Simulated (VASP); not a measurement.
Write the native input for VASP 6.6.1 that does the following.

| Property | Result |
| --- | --- |
| Task | single point |
| Functional | PBE |
| Potentials or basis | VASP PAW PBE potentials, release 64 (Pt) |
| Cutoff | 500 eV |
| k mesh | 18 × 18 × 18 |
| Occupations | gaussian, width 0.1 eV |
| Spin | no spin polarisation |
| Dipole correction | no |
| Further INCAR settings | ALGO = Normal; EDIFF = 1e-06; NBANDS = 11 |

The structure of Pt lies in POSCAR:

```
Pt
1.0
    0.0000000000      1.9849661994      1.9849661994
    1.9849661994      0.0000000000      1.9849661994
    1.9849661994      1.9849661994      0.0000000000
Pt
1
Direct
    0.0000000000      0.0000000000      0.0000000000
```

One way to write it, as run:

INCAR

```
SYSTEM = Pt
PREC = Accurate
ENCUT = 500
EDIFF = 1E-6
ISMEAR = 0
SIGMA = 0.1
LREAL = .False.
LASPH = .True.
NELM = 120
ALGO = Normal
ISIF = 2
LWAVE = .False.
LCHARG = .True.
GGA = PE
LELF = .True.
LVHAR = .True.
NBANDS = 11
GGA_COMPAT = .False.
```

KPOINTS

```
regular mesh
0
Gamma
  18 18 18
  0 0 0
```

Potentials or basis: VASP PAW PBE potentials, release 64 (Pt).

Command:

```bash
$ cat potpaw_PBE.64/Pt/POTCAR > POTCAR
$ mpirun -np 1 vasp_std > vasp.out
```

It gave:

The pressure is -0.4 GPa. The band gap on the k mesh is zero (bands 5 and 6 overlap by 2.09 eV).

Caveat: spin-orbit coupling is left out, which moves the levels of the heavy elements.

Wall time 27 s on 1 thread of Intel Xeon 8481C, on a shared host, peak memory 0.15 GiB.
